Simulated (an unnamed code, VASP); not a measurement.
Two plane-wave programs on CaTlPtC6N6

INCAR

```
SYSTEM = CaTlPtC6N6
PREC     = Accurate       ! precision mode
ENCUT    = 520            ! plane-wave cutoff, eV
EDIFF    = 1E-6           ! SCF threshold, eV
ISMEAR   = 0              ! smearing method
SIGMA    = 0.1            ! smearing width, eV
LREAL    = Auto         
LASPH    = .True.         ! aspherical terms in the spheres
NELM     = 100            ! most SCF steps
ALGO     = Normal         ! electronic algorithm
ISIF     = 2              ! what is computed and relaxed
LWAVE    = .False.        ! write WAVECAR
LCHARG   = .False.        ! write CHGCAR
GGA      = PE             ! functional
NBANDS   = 56             ! bands
```

File KPOINTS:

```
regular mesh
0
Gamma
  4 4 4
  0 0 0
```

POSCAR

```
CaTlPtC6N6
1.0
    0.0000000000      5.2835000000      5.2835000000
    5.2835000000      0.0000000000      5.2835000000
    5.2835000000      5.2835000000      0.0000000000
Ca Tl Pt C N
1 1 1 6 6
Direct
    0.0000000000      0.0000000000      0.0000000000
    0.7500000000      0.7500000000      0.7500000000
    0.5000000000      0.5000000000      0.5000000000
    0.8007002900      0.1992997100      0.1992997100
    0.1992997100      0.1992997100      0.8007002900
    0.8007002900      0.1992997100      0.8007002900
    0.1992997100      0.8007002900      0.8007002900
    0.8007002900      0.8007002900      0.1992997100
    0.1992997100      0.8007002900      0.1992997100
    0.6899782300      0.3100217700      0.3100217700
    0.3100217700      0.3100217700      0.6899782300
    0.6899782300      0.3100217700      0.6899782300
    0.3100217700      0.6899782300      0.6899782300
    0.6899782300      0.6899782300      0.3100217700
    0.3100217700      0.6899782300      0.3100217700
```

Input for the unnamed code:

```yaml
crystal:
  lattice:
    - [0.0, 5.2835, 5.2835]
    - [5.2835, 0.0, 5.2835]
    - [5.2835, 5.2835, 0.0]
  atoms:
    - { symbol: Ca, position: [0.0, 0.0, 0.0] }
    - { symbol: Tl, position: [0.75, 0.75, 0.75] }
    - { symbol: Pt, position: [0.5, 0.5, 0.5] }
    - { symbol: C, position: [0.80070029, 0.19929971, 0.19929971] }
    - { symbol: C, position: [0.19929971, 0.19929971, 0.80070029] }
    - { symbol: C, position: [0.80070029, 0.19929971, 0.80070029] }
    - { symbol: C, position: [0.19929971, 0.80070029, 0.80070029] }
    - { symbol: C, position: [0.80070029, 0.80070029, 0.19929971] }
    - { symbol: C, position: [0.19929971, 0.80070029, 0.19929971] }
    - { symbol: "N", position: [0.68997823, 0.31002177, 0.31002177] }
    - { symbol: "N", position: [0.31002177, 0.31002177, 0.68997823] }
    - { symbol: "N", position: [0.68997823, 0.31002177, 0.68997823] }
    - { symbol: "N", position: [0.31002177, 0.68997823, 0.68997823] }
    - { symbol: "N", position: [0.68997823, 0.68997823, 0.31002177] }
    - { symbol: "N", position: [0.31002177, 0.68997823, 0.31002177] }
basis:
  ecutwfc: 420
kpoints:
  mp_grid: { grid: [4, 4, 4] }
hamiltonian:
  xc: pbe
scf:
  occupations: { method: gaussian, width: 0.1 }
  lower_state_search: "off"
output:
  forces: true
  stress: true
  eigenvalues: true
```

Alike in both runs: task single point; functional PBE; k mesh 4 × 4 × 4; occupations gaussian, width 0.1 eV; no spin polarisation.

```csv
,VASP,unnamed code
version,VASP 6.6.1,unnamed code
potentials or method,"VASP PAW PBE potentials, release 64 (Ca_sv, Tl_d, Pt, C, N)","scalar-relativistic, plane waves, PAW"
plane-wave cutoff (eV),520,420
valence electrons in the cell,87,95
```

|  | VASP | unnamed code | unnamed code less VASP |
| --- | --- | --- | --- |
| gap on the k mesh at the Fermi level (eV) | none | none | - |
| pressure (GPa) | 14.4 | 13.9 | -0.50 |
| rms of the force components (eV/Å) | 1.380 | 1.510 | +0.1302 |

Atom by atom the forces differ by 0.176 eV/Å (rms over components). A gap of «none» marks a metal or a gap that the smearing closes. VASP's potentials hold 87 valence electrons a cell and the unnamed code's 95, so a difference there can come from the potentials and not from the codes.

Neither program's run includes spin-orbit coupling. Noted on VASP's run: the standard files for N, O and F lose accuracy on very short bonds.

Run times:

|  | unnamed code | VASP |
| --- | --- | --- |
| wall time | 22 s | not given |
| run on | 1 thread | 1 core |
| processor | Intel Xeon at 2.5 GHz (Skylake/Cascade Lake) | Intel Xeon 6975P-C (Granite Rapids) |
| launch command | `dft run input.yaml --threads 1 --pin off --max-ram 2560MiB --backend cpu --events-out ev --progress --plain --runs-dir out` | `mpirun -np 1 vasp_std > vasp.out` |

Each time is that of a single run on a host shared with other jobs, which can slow it. A run may also have computed things that aren't shown. The unnamed code was a development build.
